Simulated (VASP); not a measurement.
Write the native input for VASP 6.6.1 that does the following.

```yaml
Task: single point
Functional: PBE
Potentials_or_basis: VASP PAW PBE potentials, release 64 (Cd, Co, Se)
Cutoff: 520 eV
k_mesh: 10 × 10 × 10
Occupations: gaussian, width 0.1 eV
Spin: no spin polarisation
Dipole_correction: no
Further_INCAR_settings: ALGO = Normal; EDIFF = 1e-06; NBANDS = 33
```

The structure of CdCo2Se3 lies in POSCAR:

```
CdCo2Se3
1.0
   -2.1655677435      2.1655677435      6.7110128911
    2.1655677435     -2.1655677435      6.7110128911
    2.1655677435      2.1655677435     -6.7110128911
Cd Co Se
1 2 3
Direct
    0.0000000000      0.0000000000      0.0000000000
    0.6759470339      0.6759470339      0.0000000000
    0.3240529661      0.3240529661      0.0000000000
    0.7500000000      0.2500000000      0.5000000000
    0.2500000000      0.7500000000      0.5000000000
    0.5000000000      0.5000000000      0.0000000000
```

These files were run (other wordings do the same):

INCAR

```
ALGO = Normal ; EDIFF = 1E-6
ENCUT = 520 ; GGA = PE
ISIF = 2 ; ISMEAR = 0
LASPH = True ; LCHARG = False
LREAL = False ; LWAVE = False
NBANDS = 33 ; NELM = 60
PREC = Accurate ; SIGMA = 0.1
```

KPOINTS

```
k-points
0
Gamma
  10 10 10
```

Potentials or basis: VASP PAW PBE potentials, release 64 (Cd, Co, Se).

Command:

```sh
$ cat potpaw_PBE.64/Cd/POTCAR potpaw_PBE.64/Co/POTCAR potpaw_PBE.64/Se/POTCAR > POTCAR
$ mpirun -np 1 vasp_std > vasp.out
```

Results of the run:

The pressure is -1.9 GPa, the largest force is 0.004 eV/Å and the band gap on the k mesh is zero (bands 24 and 25 overlap by 0.98 eV).

Caveat: the run has no spin polarisation.

Wall time 10 min on 1 thread of Intel(R) Xeon(R) 6975P-C (Granite Rapids) (shared host), peak memory 0.7 GiB.
